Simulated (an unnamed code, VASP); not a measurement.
**One calculation of MgF2, two programs**

```xyz
3
Lattice="0.0000 2.1313 2.1313 2.1313 0.0000 2.1313 2.1313 2.1313 0.0000" Properties=species:S:1:pos:R:3 pbc="T T T"
Mg    0.0000    0.0000    0.0000
F     1.0656    1.0656    1.0656
F     3.1969    3.1969    3.1969
```

Change from the starting cell: volume scaled by 0.62, PAW files.

Alike in both runs: task single point; functional PBE; k mesh 11 × 11 × 11; occupations fermi-dirac, width 0.08 eV; no spin polarisation.

|  | VASP | unnamed code |
| --- | --- | --- |
| version | VASP 6.6.1 | unnamed code |
| potentials or method | VASP PAW PBE potentials, release 64 (Mg, F) | PAW with the unnamed code's default frozen-core files, scalar-relativistic |
| plane-wave cutoff (eV) | 600 | 420 |
| valence electrons in the cell | 16 | 24 |

The unnamed code gave:

```
gap on the k mesh at the Fermi level (eV) : 10.14
pressure (GPa)                            : 139.3
```

**Question.** Which values does VASP return?

**Answer.** gap on the k mesh at the Fermi level (eV): 10.11; pressure (GPa): 138.3.

Both programs put the cell under a high pressure, so it lies far from rest at this level. With one functional, cell and mesh, what is left measures potentials, basis and numerics. VASP's potentials hold 16 valence electrons a cell and the unnamed code's 24, so a difference there can come from the potentials and not from the codes.

Noted on VASP's run: the cell as given lies far from equilibrium.

Run times:

|  | VASP | unnamed code |
| --- | --- | --- |
| wall time | not given | 1.6 s |
| run on | 1 core | 1 thread |
| processor | Intel Xeon 8259CL | Intel Xeon Platinum 8488C (Sapphire Rapids) |
| launch command | `mpirun -np 1 vasp_std > vasp.out` | `dft run input.yaml --threads 1 --pin off --max-ram 3072MiB --backend cpu --events-out ev --progress --plain --runs-dir out` |

Each time is that of a single run on a shared host, so it is rough. A run may also have computed things that aren't shown. The unnamed code was a development build. These times show the scale of the cost.
